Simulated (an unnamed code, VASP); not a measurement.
## One calculation of AlB3P4, two programs

```
Al B P
1.0
     4.81767    0.00000    0.00000
     0.00000    4.81767    0.00000
     0.00000    0.00000    4.81767
Al B P
1 3 4
Cartesian
  0.0000 0.0000 0.0000
  0.0000 2.4088 2.4088
  2.4088 2.4088 0.0000
  2.4088 0.0000 2.4088
  1.2946 3.5231 3.5231
  3.5231 3.5231 1.2946
  3.5231 1.2946 3.5231
  1.2946 1.2946 1.2946
```

Change from the starting cell: species swapped into the Cu3AsS4 type (P-43m, No. 215).

Alike in both runs: functional PBE; k mesh 4 × 4 × 4; occupations gaussian, width 0.2 eV; no spin polarisation.

The unnamed code relaxed the structure, and its values are those at the end. VASP's run is a single point on that final structure, the one shown.

```csv
,VASP,unnamed code
version,VASP 6.6.1,unnamed code
potentials or method,"VASP PAW PBE potentials, release 64 (Al, B, P)","scalar-relativistic, plane waves, PAW"
plane-wave cutoff (eV),500,420
valence electrons in the cell,32,32
```

|  | VASP | unnamed code | unnamed code less VASP |
| --- | --- | --- | --- |
| gap on the k mesh at the Fermi level (eV) | 0.93 | 0.93 | +0.006 |
| least direct gap on the mesh (eV) | 0.93 | 0.93 | +0.006 |
| pressure (GPa) | -0.4 | -0.2 | +0.16 |
| rms of the force components (eV/Å) | 0.033 | 0.032 | -0.0010 |

The functional is the same, so the differences come from potentials, cutoffs and numerics.

Cost of the runs:

|  | unnamed code | VASP |
| --- | --- | --- |
| wall time | 11 s | not given |
| run on | 1 thread | 1 core |
| processor | Arm Neoverse V2 | AMD EPYC 7571 |
| launch command | `dft run input.yaml --threads 1 --pin off --max-ram 2560MiB --backend cpu --events-out ev --progress --plain --runs-dir out` | `mpirun -np 1 vasp_std > vasp.out` |

Each run was timed once on a shared host, so it is rough. The unnamed code's time covers its whole relaxation, of 4 steps. The unnamed code was a development build.
